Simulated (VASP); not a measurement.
# Ni (I4/mmm) in VASP: single point with PBE

Aim: the single point of Ni with PBE.

All numbers are computed with VASP 6.6.1; they aren't measurements. Logs are shortened: lines on timing, memory, paths and dates and some standing lists are left out, and cuts for length are marked.

## Step 1: The cell of the first run

It takes space group I4/mmm (No. 139, tetragonal). The conventional cell has a = 2.949 Å, b = 2.949 Å, c = 2.532 Å, α = 90.00°, β = 90.00°, γ = 90.00°. Ni (site symmetry 4/mmm) has 14 Ni at 2.44 to 2.95 Å within 3.2 Å.

## Step 2: Single point, PBE, collinear spin, ferromagnetic start

INCAR reads:

```
SYSTEM = Ni
PREC = Accurate
ENCUT = 690
EDIFF = 1E-6
ISMEAR = 0
SIGMA = 0.1
LREAL = .False.
LASPH = .True.
NELM = 200
ALGO = Normal
ISIF = 2
LWAVE = .False.
LCHARG = .True.
ISPIN = 2
MAGMOM = 0.82
LORBIT = 11
LMAXMIX = 4
GGA = PE
LELF = .True.
LVHAR = .True.
NBANDS = 19
GGA_COMPAT = .False.
```

KPOINTS reads:

```
regular mesh
0
Gamma
  22 22 22
  0 0 0
```

POSCAR reads:

```
Ni
1.0
   -1.4745718641      1.4745718641      1.2658889495
    1.4745718641     -1.4745718641      1.2658889495
    1.4745718641      1.4745718641     -1.2658889495
Ni
1
Direct
    0.5000000000      0.5000000000      0.0000000000
```

Potentials or basis: VASP PAW PBE potentials, release 64 (Ni_sv_GW).

Started as:

```sh
$ cat potpaw_PBE.64/Ni_sv_GW/POTCAR > POTCAR
$ mpirun -np 1 vasp_std > vasp.out
```

OUTCAR:

```text
SYSTEM = Ni
   PREC = Accurate
   ENCUT = 690
   EDIFF = 1E-6
   ISMEAR = 0
   LREAL = .False.
   LASPH = .True.
   NELM = 200
   ISIF = 2
   ISPIN = 2
   LORBIT = 11
   GGA = PE

 ion  position               nearest neighbor table
   1  0.500  0.500  0.000-

  LATTYP: Found a body centered tetragonal cell.
 ALAT       =     2.9491437282
 C/A-ratio  =     0.8584789798

  Lattice vectors:

 A1 = (  -1.4745718641,   1.4745718641,   1.2658889495)
 A2 = (   1.4745718641,  -1.4745718641,   1.2658889495)
 A3 = (   1.4745718641,   1.4745718641,  -1.2658889495)

Analysis of symmetry for initial positions (statically):
=====================================================================
 Subroutine PRICEL returns:
 Original cell was already a primitive cell.

 Routine SETGRP: Setting up the symmetry group for a
 body centered tetragonal supercell.

 Subroutine GETGRP returns: Found 16 space group operations
 (whereof 16 operations were pure point group operations)
 out of a pool of 16 trial point group operations.

The static configuration has the point symmetry D_4h.

Analysis of symmetry for dynamics (positions and initial velocities):
=====================================================================
 Subroutine PRICEL returns:
 Original cell was already a primitive cell.

 Routine SETGRP: Setting up the symmetry group for a
 body centered tetragonal supercell.

 Subroutine GETGRP returns: Found 16 space group operations
 (whereof 16 operations were pure point group operations)
 out of a pool of 16 trial point group operations.

The dynamic configuration has the point symmetry D_4h.

Analysis of structural, dynamic, and magnetic symmetry:
=====================================================================
 Subroutine PRICEL returns:
 Original cell was already a primitive cell.

 Routine SETGRP: Setting up the symmetry group for a
 body centered tetragonal supercell.

 Subroutine GETGRP returns: Found 16 space group operations
 (whereof 16 operations were pure point group operations)
 out of a pool of 16 trial point group operations.

The overall configuration has the point symmetry D_4h.

 Subroutine INISYM returns: Found 16 space group operations
 (whereof 16 operations are pure point group operations),
 and found     1 'primitive' translations

----------------------------------------------------------------------------------------

                                     Primitive cell

  volume of cell :      11.0100

  direct lattice vectors                    reciprocal lattice vectors
    -1.474571864  1.474571864  1.265888950     0.000000000  0.339081473  0.394979354
     1.474571864 -1.474571864  1.265888950     0.339081473  0.000000000  0.394979354
     1.474571864  1.474571864 -1.265888950     0.339081473  0.339081473  0.000000000

  length of vectors
     2.439507983  2.439507983  2.439507983     0.520562134  0.520562134  0.479533618

  position of ions in fractional coordinates (direct lattice)
     0.500000000  0.500000000  0.000000000

  ion indices of the primitive-cell ions
   primitive index   ion index
                 1           1

----------------------------------------------------------------------------------------

 KPOINTS: regular mesh

Automatic generation of k-mesh.
 Grid dimensions read from file:
 generate k-points for:   22   22   22

 Generating k-lattice:

  Cartesian coordinates                     Fractional coordinates (reciprocal lattice)
     0.000000000  0.015412794  0.017953607     0.045454545 -0.000000000  0.000000000
     0.015412794  0.000000000  0.017953607    -0.000000000  0.045454545  0.000000000
     0.015412794  0.015412794  0.000000000     0.000000000  0.000000000  0.045454545

  Length of vectors
     0.023661915  0.023661915  0.021796983

  Shift w.r.t. Gamma in fractional coordinates (k-lattice)
     0.000000000  0.000000000  0.000000000

 Subroutine IBZKPT returns following result:
 ===========================================

 Found    834 irreducible k-points:

 Following reciprocal coordinates:
            Coordinates               Weight
  0.000000  0.000000  0.000000      1.000000
  0.045455 -0.000000  0.000000      8.000000
  0.090909 -0.000000  0.000000      8.000000
  0.136364  0.000000  0.000000      8.000000
  0.181818  0.000000  0.000000      8.000000
  0.227273  0.000000 -0.000000      8.000000
[... 16 lines left out ...]
  0.500000  0.045455  0.000000     16.000000
 -0.454545  0.045455  0.000000     16.000000
 [... further k-points ...]
   k-points           NKPTS =    834   k-points in BZ     NKDIM =    834   number of bands    NBANDS=     19
   number of dos      NEDOS =    301   number of ions     NIONS =      1
   total plane-waves  NPLWV =  13824
   dimension x,y,z NGX =    24 NGY =   24 NGZ =   24
   dimension x,y,z NGXF=    48 NGYF=   48 NGZF=   48
   ions per type =               1
   NGX,Y,Z   is equivalent  to a cutoff of  16.36, 16.36, 16.36 a.u.
   NGXF,Y,Z  is equivalent  to a cutoff of  32.71, 32.71, 32.71 a.u.
 SYSTEM =  Ni
   PREC   = accura    normal or accurate (medium, high low for compatibility)
   ISTART =      0    job   : 0-new  1-cont  2-samecut
   ICHARG =      2    charge: 1-file 2-atom 10-const
   ISPIN  =      2    spin polarized calculation?
   LNONCOLLINEAR =      F non collinear calculations
   LSORBIT =      F    spin-orbit coupling
   LASPH  =      T    aspherical Exc in radial PAW
   ENCUT  =  690.0 eV  50.71 Ry    7.12 a.u.   5.22  5.22  5.22*2*pi/ulx,y,z
   NELM   =    200;   NELMIN=  2; NELMDL= -5     # of ELM steps
   EDIFF  = 0.1E-05   stopping-criterion for ELM
   LREAL  =      F    real-space projection
   EDIFFG = 0.1E-04   stopping-criterion for IOM
   NSW    =      0    number of steps for IOM
   IBRION =     -1    ionic relax: 0-MD 1-quasi-New 2-CG
   NFREE  =      0    steps in history (QN), initial steepest desc. (CG)
   ISIF   =      2    stress and relaxation
   ISYM   =      2    0-nonsym 1-usesym 2-fastsym
   POTIM  = 0.5000    time-step for ionic-motion
   TEBEG  =    0.0;   TEEND  =   0.0 temperature during run
   PSTRESS=    0.0 pullay stress
   NELECT =      18.0000    total number of electrons
   NUPDOWN=      -1.0000    fix difference up-down
   EMIN   =  10.00;   EMAX   =-10.00  energy-range for DOS
   EFERMI =   0.00;   METHOD = LEGACY
   ISMEAR =     0;   SIGMA  =   0.10  broadening in eV -4-tet -1-fermi 0-gaus
   EFERMI_NEDOS =   21; number of points for ismear=-14 and -15
   IALGO  =     38    algorithm
   IMIX   =      4    mixing-type and parameters
     AMIX     =   0.40;   BMIX     =  1.00
     AMIX_MAG =   1.60;   BMIX_MAG =  1.00
  volume/ion in A,a.u.               =      11.01        74.30
  Fermi-wavevector in a.u.,A,eV,Ry     =   1.928575  3.644478 50.605523  3.719401
  Thomas-Fermi vector in A             =   2.961230
   LORBIT       =     11    0 simple, 1 ext, 2 COOP (PROOUT), +10 PAW based schemes
   GGA     = PE    functional components
   LHFCALC =     F    Hartree Fock is set to
   AEXX    =    0.0000 exact exchange contribution
   IVDW    =     0    specifies the selected vdW correction
   LEPSILON=     F    determine dielectric tensor
   LRPA    =     F    only Hartree local field effects (RPA)
 spin polarized calculation
 Gauss-broadening in eV      SIGMA  =   0.10
  energy-cutoff  :      690.00
  volume of cell :       11.01
 maximum number of plane-waves:       465
 NGX is ok and might be reduce to    24
   NGX = 11   NGY = 11   NGZ = 11

 number of electron      17.9999997 magnetization       0.6082685

 Free energy of the ion-electron system (eV)
  ---------------------------------------------------
  ext. energy  EPLUGINS =         0.00000000
  ---------------------------------------------------
  free energy    TOTEN  =        -6.34819984 eV

  energy without entropy =       -6.34197209  energy(sigma->0) =       -6.34508596

 E-fermi :   7.6257     XC(G=0): -13.7896

 val. band max:        7.6249501349   @ k =  -0.1364  -0.2727   0.0455
 cond. band min:       7.6258561518   @ k =   0.1818   0.1818   0.0455
 fundamental gap:      0.0009060170
 Fermi energy:         7.6257159621

 spin component 1

 k-point     1 :       0.0000    0.0000    0.0000
  band No.  band energies     occupation
      1     -95.8913      1.00000
      2     -56.2831      1.00000
      3     -56.0821      1.00000
      4     -56.0821      1.00000
      5      -1.3214      1.00000
      6       4.7959      1.00000
[... 11 lines left out ...]
     18      40.4297      0.00000
     19      41.9352      0.00000

 k-point     2 :       0.0455   -0.0000    0.0000
  band No.  band energies     occupation
      1     -95.8904      1.00000
      2     -56.2860      1.00000
      3     -56.0840      1.00000
      4     -56.0836      1.00000
      5      -1.2306      1.00000
      6       4.8116      1.00000
[... 11 lines left out ...]
     18      41.0657      0.00000
     19      42.5281      0.00000

 k-point     3 :       0.0909   -0.0000    0.0000
  band No.  band energies     occupation
      1     -95.8880      1.00000
      2     -56.2949      1.00000
      3     -56.0894      1.00000
      4     -56.0882      1.00000
      5      -0.9609      1.00000
      6       4.8437      1.00000
[... 11 lines left out ...]
     18      41.5794      0.00000
     19      44.0151      0.00000

 k-point     4 :       0.1364    0.0000    0.0000
  band No.  band energies     occupation
      1     -95.8845      1.00000
      2     -56.3100      1.00000
      3     -56.0970      1.00000
      4     -56.0954      1.00000
      5      -0.5209      1.00000
      6       4.8501      1.00000
[... 407 lines left out ...]
     18      54.2756      0.00000
     19      54.6407      0.00000

 k-point    23 :       0.5000    0.0455    0.0000
  band No.  band energies     occupation
      1     -95.8529      1.00000
      2     -56.4609      1.00000
      3     -56.1594      1.00000
      4     -56.1438      1.00000
      5       3.0296      1.00000
      6       4.1174      1.00000
[... 11 lines left out ...]
     18      53.2577      0.00000
     19      55.2081      0.00000

 k-point    24 :      -0.4545    0.0455    0.0000
  band No.  band energies     occupation
      1     -95.8546      1.00000
      2     -56.4515      1.00000
      3     -56.1571      1.00000
      4     -56.1418      1.00000
      5       2.9885      1.00000
      6       4.1630      1.00000
[... 11 lines left out ...]
     18      52.1384      0.00000
     19      53.3837      0.00000

 [... further k-points ...]

 spin component 2

 k-point     1 :       0.0000    0.0000    0.0000
  band No.  band energies     occupation
      1     -95.0826      1.00000
      2     -55.4301      1.00000
      3     -55.3235      1.00000
      4     -55.3235      1.00000
      5      -1.3543      1.00000
      6       5.5876      1.00000
[... 11 lines left out ...]
     18      40.3150      0.00000
     19      42.0841      0.00000

 k-point     2 :       0.0455   -0.0000    0.0000
  band No.  band energies     occupation
      1     -95.0816      1.00000
      2     -55.4331      1.00000
      3     -55.3254      1.00000
      4     -55.3251      1.00000
      5      -1.2634      1.00000
      6       5.6034      1.00000
[... 11 lines left out ...]
     18      41.0376      0.00000
     19      42.6461      0.00000

 k-point     3 :       0.0909   -0.0000    0.0000
  band No.  band energies     occupation
      1     -95.0792      1.00000
      2     -55.4426      1.00000
      3     -55.3307      1.00000
      4     -55.3297      1.00000
      5      -0.9932      1.00000
      6       5.6310      1.00000
[... 11 lines left out ...]
     18      41.6054      0.00000
     19      44.1470      0.00000

 k-point     4 :       0.1364    0.0000    0.0000
  band No.  band energies     occupation
      1     -95.0755      1.00000
      2     -55.4592      1.00000
      3     -55.3376      1.00000
      4     -55.3371      1.00000
      5      -0.5517      1.00000
      6       5.6190      1.00000
[... 407 lines left out ...]
     18      54.3324      0.00000
     19      54.6663      0.00000

 k-point    23 :       0.5000    0.0455    0.0000
  band No.  band energies     occupation
      1     -95.0431      1.00000
      2     -55.6279      1.00000
      3     -55.4027      1.00000
      4     -55.3737      1.00000
      5       3.4051      1.00000
      6       4.7640      1.00000
[... 11 lines left out ...]
     18      53.3370      0.00000
     19      55.2225      0.00000

 k-point    24 :      -0.4545    0.0455    0.0000
  band No.  band energies     occupation
      1     -95.0448      1.00000
      2     -55.6179      1.00000
      3     -55.3999      1.00000
      4     -55.3723      1.00000
      5       3.3268      1.00000
      6       4.8142      1.00000
[... 11 lines left out ...]
     18      52.2440      0.00000
     19      53.4091      0.00000

 [... further k-points ...]

------------------------ aborting loop because EDIFF is reached ----------------------------------------

  FORCE on cell =-STRESS in cart. coord.  units (eV):
  Direction    XX          YY          ZZ          XY          YZ          ZX
  --------------------------------------------------------------------------------------
  -------------------------------------------------------------------------------------
  Total       -0.0366431     -0.0366431     -0.0314707      0.0000000      0.0000000     -0.0000000
  in kB       -5.3323141     -5.3323141     -4.5796149      0.0000000      0.0000000     -0.0000000
  external PRESSURE =      -5.0814144 kB  Pullay stress =       0.0000000 kB

 VOLUME and BASIS-vectors are now :
 -----------------------------------------------------------------------------
  energy-cutoff  :      690.00
  volume of cell :       11.01
      direct lattice vectors                 reciprocal lattice vectors
    -1.474571864  1.474571864  1.265888950     0.000000000  0.339081473  0.394979354
     1.474571864 -1.474571864  1.265888950     0.339081473  0.000000000  0.394979354
     1.474571864  1.474571864 -1.265888950     0.339081473  0.339081473  0.000000000

 POSITION                                       TOTAL-FORCE (eV/Angst)
 -----------------------------------------------------------------------------------
      0.00000      0.00000      1.26589         0.000000      0.000000      0.000000
 -----------------------------------------------------------------------------------
    total drift:                               -0.000000      0.000000      0.000000

  FREE ENERGIE OF THE ION-ELECTRON SYSTEM (eV)
  ---------------------------------------------------
  free  energy   TOTEN  =        -6.3481998370 eV

  energy  without entropy=       -6.3419720857  energy(sigma->0) =       -6.34508596

 total charge

# of ion       s       p       d       f       tot
--------------------------------------------------
    1        2.238   6.283   7.817   0.005  16.343

 magnetization (x)

# of ion       s       p       d       f       tot
--------------------------------------------------
    1       -0.001  -0.014   0.660  -0.000   0.645
```

It took 4.8 min on 1 thread of AMD EPYC 9R45 (Zen 5), shared host; peak memory 0.5 GiB.

Results:

* Free energy: -6.3482 eV
* Pressure: -0.5 GPa
* Net moment: 0.61 μB per cell
* Site moments: Ni +0.65 μB
* Valence electrons inside the program's atomic spheres: Ni 16.34
